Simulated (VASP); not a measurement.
The system is CsSnI3.

```xyz
5
Lattice="6.2981 0.0000 0.0000 0.0000 6.2981 0.0000 0.0000 0.0000 6.2981" Properties=species:S:1:pos:R:3 pbc="T T T"
Cs    0.0000    0.0000    0.0000
Sn    3.1490    3.1490    3.1490
I     3.1490    3.1490    0.0000
I     3.1490    0.0000    3.1490
I     0.0000    3.1490    3.1490
```

* Program: VASP 6.6.1
* Task: relaxation of cell and atoms
* Functional: LDA
* Potentials or basis: VASP PAW LDA potentials, release 64 (Cs_sv, Sn_d, I)
* Cutoff: 600 eV
* k mesh: 4 × 4 × 4
* Occupations: fermi-dirac, width 0.02 eV
* Spin: no spin polarisation

At the start: pressure -1.9 GPa; volume 49.96 Å³/atom.

Q: How do energy, volume and symmetry change on relaxing?

A: Over 4 steps the energy falls by 35.5 meV/atom and the volume is 44.30 Å³/atom (-11.3 %); space group Pm-3m (No. 221, to 0.1 Å) before and after.

Step by step:
| step | energy change (eV) | largest force (eV/Å) | pressure (GPa) | volume (Å³) |
| --- | --- | --- | --- | --- |
| 1 | 0.0000 | 0.0000 | -1.86 | 249.82 |
| 2 | -0.1617 | 0.0000 | -0.60 | 229.45 |
| 3 | -0.1772 | 0.0000 | -0.07 | 222.45 |
| 4 | -0.1774 | 0.0000 | 0.01 | 221.52 |

Final structure:
```yaml
crystal:
  lattice:
    - [6.05070, 0.00000, 0.00000]
    - [0.00000, 6.05070, 0.00000]
    - [0.00000, 0.00000, 6.05070]
  atoms:
    - { symbol: Cs, position: [0.00000, 0.00000, 0.00000] }
    - { symbol: Sn, position: [0.50000, 0.50000, 0.50000] }
    - { symbol: I, position: [0.50000, 0.50000, 0.00000] }
    - { symbol: I, position: [0.50000, 0.00000, 0.50000] }
    - { symbol: I, position: [0.00000, 0.50000, 0.50000] }
```

The LDA cell relaxation behind this (5 atoms in its input) took 2.1 min of wall time on one MPI rank of Intel Xeon 6975P-C (Granite Rapids). Launch command: `mpirun -np 1 vasp_std > vasp.out`. The host was shared with other jobs.
